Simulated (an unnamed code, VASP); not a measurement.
**TiO: VASP beside the unnamed code**

File POSCAR:

```
TiO
1.0
    2.8035559925      0.0000000000      0.0000000000
   -1.4017779962      2.4279507104      0.0000000000
    0.0000000000      0.0000000000      2.8186160490
Ti O
1 1
Direct
    0.6666666667      0.3333333333      0.0000000000
    0.0000000000      0.0000000000      0.5000000000
```

Contents of INCAR.step1:

```
ALGO = Normal
EDIFF = 1E-4
ENCUT = 520
GGA = PE
ISMEAR = 0
LASPH = T
LCHARG = F
LREAL = F
LWAVE = T
NBANDS = 16
NELM = 100
PREC = Accurate
SIGMA = 0.1
```

Contents of INCAR.step2:

```
ALGO = Normal
EDIFF = 1E-6
ENCUT = 520
ISIF = 2
ISMEAR = 0
ISTART = 1
LASPH = T
LCHARG = F
LMIXTAU = T
LREAL = F
LWAVE = F
METAGGA = R2SCAN
NBANDS = 16
NELM = 100
PREC = Accurate
SIGMA = 0.1
```

Contents of KPOINTS:

```
k-points
0
Gamma
  18 18 14
```

Input for the unnamed code:

```yaml
crystal:
  lattice:
    - [2.8035559925, 0.0, 0.0]
    - [-1.4017779962, 2.4279507104, 0.0]
    - [0.0, 0.0, 2.818616049]
  atoms:
    - { symbol: Ti, position: [0.6666666667, 0.3333333333, 0.0] }
    - { symbol: O, position: [0.0, 0.0, 0.5] }
basis:
  ecutwfc: 500
kpoints:
  mp_grid: { grid: [18, 18, 14] }
  band_path:
    path:
      - [[0.0, 0.0, 0.0], [0.5, 0.0, 0.0], [0.33333333, 0.33333333, 0.0], [0.0, 0.0, 0.0], [0.0, 0.0, 0.5], [0.5, 0.0, 0.5], [0.33333333, 0.33333333, 0.5], [0.0, 0.0, 0.5]]
      - [[0.5, 0.0, 0.5], [0.5, 0.0, 0.0]]
      - [[0.33333333, 0.33333333, 0.5], [0.33333333, 0.33333333, 0.0]]
    npoints: 14
hamiltonian:
  xc: r2scan
scf:
  occupations: { method: gaussian, width: 0.1 }
  n_extra_bands: 6
output:
  forces: true
  stress: true
  eigenvalues: true
  populations: true
  dos: { projected: true, de: 0.02, nscf_kmesh: { grid: [27, 27, 21] } }
  bader: true
  write_density: true
  write_potential: true
  elf: true
  volumetric_format: npy
```

Alike in both runs: task single point; functional r2SCAN; k mesh 18 × 18 × 14; occupations gaussian, width 0.1 eV; no spin polarisation.

|  | VASP | unnamed code |
| --- | --- | --- |
| version | VASP 6.6.1 | unnamed code |
| potentials or method | VASP PAW PBE potentials, release 64 (Ti_sv, O) | scalar-relativistic, plane waves, PAW |
| plane-wave cutoff (eV) | 520 | 500 |
| valence electrons in the cell | 18 | 18 |

The unnamed code gave:

| Property | Result |
| --- | --- |
| gap on the k mesh at the Fermi level (eV) | none |
| pressure (GPa) | 0.0 |
| traceless stress, the component that is largest in VASP (GPa) | -0.01 |

**Question.** What did VASP give for the same quantities?

**Answer.** gap on the k mesh at the Fermi level (eV): none; pressure (GPa): 1.8; traceless stress, the component that is largest in VASP (GPa): 0.40.

VASP's potentials were made for PBE, not for r2SCAN. A gap of «none» marks a metal or a gap that the smearing closes.

Cost of the runs:

- unnamed code: 101 s of wall time on 1 thread of an Intel Xeon at 2.5 GHz (Skylake/Cascade Lake), started by `dft run input.yaml --threads 1 --pin off --max-ram 2560MiB --backend cpu --events-out ev --progress --plain --runs-dir out`.

Each run was timed once on a shared host, so it is rough. A run may also have computed things that aren't shown. The unnamed code was a development build.
